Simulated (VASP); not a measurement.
Here is a VASP 6.6.1 calculation.

INCAR

```
PREC = Accurate
ENCUT = 520
EDIFF = 1E-7
ISMEAR = -1
SIGMA = 0.1
LREAL = False
LASPH = True
NELM = 200
ALGO = Normal
ISIF = 2
LWAVE = False
LCHARG = False
ISPIN = 2
MAGMOM = 4.69 -4.69 0 0
LORBIT = 11
LMAXMIX = 4
LDAU = True
LDAUTYPE = 2
LDAUL = 2 -1
LDAUU = 5 0
LDAUJ = 0 0
LDAUPRINT = 1
GGA = PE
IBRION = 2
NSW = 50
EDIFFG = -0.01
GGA_COMPAT = False
NELMIN = 4
```

Contents of KPOINTS:

```
regular mesh
0
Gamma
  2 2 2
```

Contents of POSCAR:

```
MnO
1.0
    4.4510000000      2.2255000000      2.2255000000
    2.2255000000      4.4510000000      2.2255000000
    2.2255000000      2.2255000000      4.4510000000
Mn O
2 2
Direct
    0.0000000000      0.0000000000      0.0000000000
    0.5000000000      0.5000000000      0.5000000000
    0.2515000000      0.2508000000      0.2499000000
    0.7500000000      0.7516000000      0.7501000000
```

Potentials or basis: VASP PAW PBE potentials, release 64 (Mn_pv, O).

The run is started by

```bash
$ cat potpaw_PBE.64/Mn_pv/POTCAR potpaw_PBE.64/O/POTCAR > POTCAR
$ mpirun -np 1 vasp_std > vasp.out
```

**Question.** Estimate the band gap on the k mesh.

**Answer.** 1.89 eV.

**Question.** Estimate the site moments.

**Answer.** Mn +4.60, -4.60; O +0.00, -0.00 μB.

**Question.** What does it give for the energy gained by relaxing?

**Answer.** 0.1 meV/atom.

**Question.** What does it give for the net moment?

**Answer.** 0.00 μB per cell.

Step by step:
```csv
step,energy change (eV),largest force (eV/Å),pressure (GPa)
1,0.0000,0.0523,6.14
2,-0.0002,0.0294,6.15
3,-0.0004,0.0192,6.15
4,-0.0004,0.0042,6.15
```

Caveat: the k points lie up to 1.17 Å⁻¹ apart, too coarse for converged energies, forces and pressures. The state reached can hang on the start; a lower one may exist.

Run time: the PBE+U relaxation behind this (4 atoms in its input) needed 4.5 min of wall time on one MPI rank of virtual AMD Turin. The host was shared with other jobs.
